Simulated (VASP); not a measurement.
A run of VASP 6.6.1:

The input INCAR:

```
PREC = Accurate
ENCUT = 520
EDIFF = 1E-7
ISMEAR = 0
SIGMA = 0.1
LREAL = Auto
LASPH = True
NELM = 60
ALGO = Fast
ISIF = 2
LWAVE = False
LCHARG = True
GGA = PE
LELF = True
LVHAR = True
NBANDS = 92
LUSENCCL = False
```

Contents of KPOINTS:

```
regular mesh
0
Gamma
  4 6 6
```

File POSCAR:

```
GaOs3Pt12
1.0
    7.9336150000      0.0000830000     -0.0000670000
    0.0000850000      5.5603440000      0.0009230000
   -0.0000620000      0.0009260000      5.5559900000
Ga Os Pt
1 3 12
Direct
    0.4987074306      0.5011308018      0.9988077608
    0.9987567871      0.0012144650      0.0000315518
    0.9987602429      0.5013736510      0.9990983286
    0.9987547225      0.0010723819      0.4978973462
    0.4987539973      0.0013589821      0.9986296328
    0.2408022847      0.2505624821      0.2453530498
    0.4987560335      0.0011021385      0.4990356753
    0.7566958000      0.2505833150      0.2453359821
    0.9987552931      0.5011168296      0.4983713247
    0.2408224466      0.7517971247      0.2453641028
    0.2398733255      0.2501098256      0.7523254222
    0.4987529175      0.5010171324      0.5004405089
    0.7566905059      0.7518129745      0.2453528578
    0.7576362090      0.2501266249      0.7523148989
    0.2399458928      0.7520519459      0.7522964221
    0.7575775353      0.7520716415      0.7522806779
```

Potentials or basis: VASP PAW PBE potentials, release 64 (Ga_d, Os, Pt).

Run with:

```console
$ cat potpaw_PBE.64/Ga_d/POTCAR potpaw_PBE.64/Os/POTCAR potpaw_PBE.64/Pt/POTCAR > POTCAR
$ mpirun -np 1 vasp_std > vasp.out
```

Hardware: 1 × NVIDIA H100 80GB with 1 thread of AMD EPYC 7R13 Processor (Zen 3) (shared host).

**Question.** Estimate the wall time of this run.

**Answer.** Run time: 58 min on 1 × NVIDIA H100 80GB with 1 thread of AMD EPYC 7R13 Processor (Zen 3), on a shared host, peak memory 2.1 GiB. Counts: scf iterations 37, k points 76.
